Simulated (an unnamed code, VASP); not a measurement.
## Cl in VASP and in the unnamed code

Contents of INCAR:

```
SYSTEM = Cl
PREC = Accurate
ENCUT = 400
EDIFF = 1E-6
ISMEAR = -1
SIGMA = 0.01
LREAL = .FALSE.
LASPH = .TRUE.
NELM = 200
ALGO = Normal
ISIF = 2
LWAVE = .FALSE.
LCHARG = .TRUE.
ISPIN = 2
MAGMOM = 1
LORBIT = 11
GGA = PS
LELF = .TRUE.
LVHAR = .TRUE.
NBANDS = 14
ISYM = 0
GGA_COMPAT = .FALSE.
```

File KPOINTS:

```
Automatic mesh
0
G
  1 1 1
  0 0 0
```

Contents of POSCAR:

```
Cl
1.0
   14.0000000000      0.0000000000      0.0000000000
    0.0000000000     14.4000000000      0.0000000000
    0.0000000000      0.0000000000     14.8000000000
Cl
1
Direct
    0.5000000000      0.5000000000      0.5000000000
```

Input for the unnamed code:

```yaml
crystal:
  lattice:
    - [14.0, 0.0, 0.0]
    - [0.0, 14.4, 0.0]
    - [0.0, 0.0, 14.8]
  atoms:
    - { symbol: Cl, position: [0.5, 0.5, 0.5], spin: 1.0 }
  symmetry: { detect: false, time_reversal: true }
hamiltonian:
  xc: pbesol
  pseudopotentials:
    kind: paw
    paw:
      Cl: "pseudopotentials/Cl.paw"
basis:
  ecutwfc: 420
  fft_grid_basis: typed
kpoints:
  mp_grid: { grid: [1, 1, 1], shift: [0, 0, 0] }
magnetization:
  spin_polarized: true
scf:
  occupations: { method: fermi_dirac, width: 0.01 }
output:
  write_density: true
  write_potential: true
  elf: true
  volumetric_format: npy
```

Alike in both runs: task single point; functional PBEsol; k mesh 1 × 1 × 1; occupations fermi-dirac, width 0.01 eV; collinear spin.

|  | VASP | unnamed code |
| --- | --- | --- |
| version | VASP 6.6.1 | unnamed code |
| potentials or method | VASP PAW PBE potentials, release 64 (Cl) | plane waves (420 eV) with PAW, scalar-relativistic |
| plane-wave cutoff (eV) | 400 | 420 |
| valence electrons in the cell | 7 | 7 |

```tsv
	VASP	unnamed code	unnamed code less VASP
net moment per atom (μB)	1.00	1.00	0.000
size of the moment on the site where the two differ most (μB)	0.70	1.00	+0.304
```

VASP's potentials were made for PBE, not for PBEsol, and the unnamed code warns of the same on its side. Site moments also hang on the region over which each program counts them. The unnamed code's warnings: stability check not made, xc potential rough in thin density.

Time and hardware:

- unnamed code: 28 s of wall time on 4 threads of an Arm Neoverse V1, started by `dft run input.yaml --threads 4 --pin off --max-ram 8192MiB --backend cpu --events-out ev --progress --plain --runs-dir out`.

Each time is that of a single run on a host shared with other jobs, which can slow it. A time includes anything else that the run computed. The unnamed code was a development build.
